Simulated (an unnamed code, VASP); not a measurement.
# SrAl3O2: VASP beside the unnamed code

The input INCAR:

```
  PREC = Accurate
  ENCUT = 520
  EDIFF = 1E-6
  ISMEAR = 0
  SIGMA = 0.1
  LREAL = F
  LASPH = T
  NELM = 150
  ALGO = Normal
  ISIF = 2
  LWAVE = F
  LCHARG = F
  ISPIN = 2
  MAGMOM = 0 0 0 0 1 1
  LORBIT = 11
  GGA = PE
  NBANDS = 28
```

KPOINTS

```
regular mesh
0
Gamma
  6 6 4
```

File POSCAR:

```
SrAl3O2
1.0
    4.4117922200      0.0000000000      0.0000000000
   -2.2058961100      3.8207241300      0.0000000000
    0.0000000000      0.0000000000      5.6772736800
Sr Al O
1 3 2
Direct
    0.0000000000      0.0000000000      0.0946666900
    0.5000000000      0.0000000000      0.4385398000
    0.0000000000      0.5000000000      0.4385398000
    0.5000000000      0.5000000000      0.4385398000
    0.3333333300      0.6666666700      0.9377949700
    0.6666666700      0.3333333300      0.9377949700
```

Input for the unnamed code:

```yaml
crystal:
  lattice:
    - [4.41179222, 0.0, 0.0]
    - [-2.20589611, 3.82072413, 0.0]
    - [0.0, 0.0, 5.67727368]
  atoms:
    - { symbol: Sr, position: [0.0, 0.0, 0.09466669] }
    - { symbol: Al, position: [0.5, 0.0, 0.4385398] }
    - { symbol: Al, position: [0.0, 0.5, 0.4385398] }
    - { symbol: Al, position: [0.5, 0.5, 0.4385398] }
    - { symbol: O, position: [0.33333333, 0.66666667, 0.93779497], spin: 1.0 }
    - { symbol: O, position: [0.66666667, 0.33333333, 0.93779497], spin: 1.0 }
basis:
  ecutwfc: 420
kpoints:
  mp_grid: { grid: [6, 6, 4] }
hamiltonian:
  xc: pbe
scf:
  occupations: { method: gaussian, width: 0.1 }
  lower_state_search: "off"
output:
  forces: true
  stress: true
  eigenvalues: true
  populations: true
magnetization:
  spin_polarized: true
```

Alike in both runs: task single point; functional PBE; k mesh 6 × 6 × 4; occupations gaussian, width 0.1 eV; collinear spin.

|  | VASP | unnamed code |
| --- | --- | --- |
| version | VASP 6.6.1 | unnamed code |
| potentials or method | VASP PAW PBE potentials, release 64 (Sr_sv, Al, O) | scalar-relativistic, plane waves, PAW |
| plane-wave cutoff (eV) | 520 | 420 |
| valence electrons in the cell | 31 | 31 |

The unnamed code gave:

* gap on the k mesh at the Fermi level (eV): none
* rms of the force components (eV/Å): 1.445
* net moment per atom (μB): 0.23
* size of the moment on the site where the two differ most (μB): 0.64

Which values does VASP return?

gap on the k mesh at the Fermi level (eV): none; rms of the force components (eV/Å): 1.469; net moment per atom (μB): 0.00; size of the moment on the site where the two differ most (μB): 0.00.

The net moments are unlike, so the other rows may belong to different states. Site moments also hang on the region over which each program counts them. Atom by atom the forces differ by 0.026 eV/Å (rms over components). A gap of «none» marks a metal or a gap that the smearing closes.

Run times:

|  | VASP | unnamed code |
| --- | --- | --- |
| wall time | not given | 17 s |
| run on | 1 core | 1 thread |
| processor | Intel Xeon 6975P-C (Granite Rapids) | Intel Xeon at 2.7 GHz |
| launch command | `mpirun -np 1 vasp_std > vasp.out` | `dft run input.yaml --threads 1 --pin off --max-ram 2560MiB --backend cpu --events-out ev --progress --plain --runs-dir out` |

Each time is that of a single run on a host shared with other jobs, which can slow it. A time includes anything else that the run computed. The unnamed code was a development build.
